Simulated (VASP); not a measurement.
Input of a VASP 6.6.1 run:

The input INCAR:

```
PREC     = Accurate       # precision mode
ENCUT    = 520            # plane-wave cutoff, eV
EDIFF    = 1E-6           # SCF threshold, eV
ISMEAR   = 0              # smearing method
SIGMA    = 0.1            # smearing width, eV
LREAL    = False          # projectors in reciprocal space
LASPH    = True           # aspherical terms in the spheres
NELM     = 80             # most SCF steps
ALGO     = Fast           # electronic algorithm
ISIF     = 2              # what is computed and relaxed
LWAVE    = False          # write WAVECAR
LCHARG   = False          # write CHGCAR
GGA      = PE             # functional
NBANDS   = 14             # bands
```

The input KPOINTS:

```
regular mesh
0
Gamma
  8 8 8
```

File POSCAR:

```
P
1.0
   -2.0143507669      2.0143507669      4.1634088197
    2.0143507669     -2.0143507669      4.1634088197
    2.0143507669      2.0143507669     -4.1634088197
P
3
Direct
    0.3750104478      0.3750104478      0.0000000000
    0.7500000000      0.2500000000      0.5000000000
    0.6249895522      0.6249895522      0.0000000000
```

Potentials or basis: VASP PAW PBE potentials, release 64 (P).

The run is started by

```bash
$ cat potpaw_PBE.64/P/POTCAR > POTCAR
$ mpirun -np 1 vasp_std > vasp.out
```

(1) What does it give for the pressure?

(2) Estimate the largest force.

Answers

(1) -0.2 GPa.

(2) 0.017 eV/Å.

Caveat: an odd number of electrons without spin polarisation forces a metal; a magnetic or distorted state may lie lower.

The PBE single point behind this (3 atoms in its input) needed 2.5 min on one MPI rank of AMD EPYC 9755. The host was shared, so the time is rough.
